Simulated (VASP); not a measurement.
Crystal: SnTe.

```xyz
2
Lattice="0.0000 3.6111 3.6111 3.6111 0.0000 3.6111 3.6111 3.6111 0.0000" Properties=species:S:1:pos:R:3 pbc="T T T"
Sn    0.0000    0.0000    0.0000
Te    5.4167    5.4167    5.4167
```

```yaml
Program: VASP 6.6.1
Task: relaxation of cell and atoms
Functional: PBEsol
Potentials_or_basis: VASP PAW PBE potentials, release 64 (Sn_d, Te)
Cutoff: 500 eV
k_mesh: 6 × 6 × 6
Occupations: gaussian, width 0.01 eV
Spin: no spin polarisation
```

At the start: pressure -1.4 GPa; volume 47.09 Å³/atom.

Problem. How do energy, volume and symmetry change on relaxing?

Solution. Over 3 steps the energy falls by 11.2 meV/atom and the volume is 44.56 Å³/atom (-5.4 %); space group F-43m (No. 216, to 0.1 Å) before and after.

Step by step:
| step | energy change (eV) | largest force (eV/Å) | pressure (GPa) | volume (Å³) |
| --- | --- | --- | --- | --- |
| 1 | 0.0000 | 0.0000 | -1.35 | 94.18 |
| 2 | -0.0224 | 0.0000 | 0.08 | 88.86 |
| 3 | -0.0224 | 0.0000 | 0.01 | 89.12 |

Final structure:
```cif
data_structure
_symmetry_space_group_name_H-M 'P 1'
_symmetry_Int_Tables_number 1
_cell_length_a 5.0138
_cell_length_b 5.0138
_cell_length_c 5.0138
_cell_angle_alpha 60.000
_cell_angle_beta 60.000
_cell_angle_gamma 60.000
_cell_volume 89.12
loop_
_atom_site_label
_atom_site_type_symbol
_atom_site_fract_x
_atom_site_fract_y
_atom_site_fract_z
_atom_site_occupancy
Sn1 Sn 0.00000 0.00000 0.00000 1
Te1 Te 0.75000 0.75000 0.75000 1
```

Caveat: the PAW data sets were made with another functional, which shifts forces and pressure a little.

Time and hardware: the PBEsol cell relaxation behind this (2 atoms in its input) took 70 s of wall time on one MPI rank of Intel Xeon 8481C. Launch command: `mpirun -np 1 vasp_std > vasp.out`. The host was shared with other jobs.
